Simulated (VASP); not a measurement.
# Si3N4: single point with HSE06

The system is Si3N4.

```
Si N
1.0
     0.00000    3.83825    3.83825
     3.83825    0.00000    3.83825
     3.83825    3.83825    0.00000
Si N
6 8
Cartesian
  4.7978 4.7978 4.7978
  4.7978 2.8787 2.8787
  2.8787 2.8787 4.7978
  2.8787 4.7978 2.8787
  0.0000 0.0000 0.0000
  1.9191 1.9191 1.9191
  2.9355 2.9355 2.9355
  6.6601 4.8546 4.8546
  4.7410 4.7410 2.9355
  4.8546 6.6601 4.8546
  2.9355 4.7410 4.7410
  6.6601 6.6601 6.6601
  4.7410 2.9355 4.7410
  4.8546 4.8546 6.6601
```

```
Program             : VASP 6.6.1
Task                : single point
Functional          : HSE06
Potentials or basis : VASP PAW PBE potentials, release 64 (Si, N)
Cutoff              : 520 eV
k mesh              : 3 × 3 × 3
Occupations         : gaussian, width 0.01 eV
Spin                : no spin polarisation
```

* Pressure: 4.2 GPa
* Largest force: 0.015 eV/Å
* Band gap on the k mesh: 4.87 eV

Forces on the atoms (eV/Å):
```
Si   0.000  0.000  0.000
Si   0.000  0.000  0.000
Si   0.000  0.000  0.000
Si   0.000  0.000  0.000
Si   0.000  0.000  0.000
Si   0.000  0.000  0.000
N   -0.008 -0.008 -0.008
N    0.008 -0.008 -0.008
N    0.008  0.008 -0.008
N   -0.008  0.008 -0.008
N   -0.008  0.008  0.008
N    0.008  0.008  0.008
N    0.008 -0.008  0.008
N   -0.008 -0.008  0.008
```

Levels at points of the mesh, in eV from the valence-band top:
| k point | band 30 | band 31 | band 32 | band 33 | band 34 | band 35 |
| --- | --- | --- | --- | --- | --- | --- |
| (0.00, 0.00, 0.00) | 0.00 | 0.00 | 0.00 | 4.87 | 4.87 | 4.87 |

It took 20 min on 1 thread of Intel Xeon 8481C (shared host), peak memory 0.37 GiB.

Caveat: the k points lie up to 0.47 Å⁻¹ apart; the PAW data sets were made with another functional, which shifts forces and pressure a little.
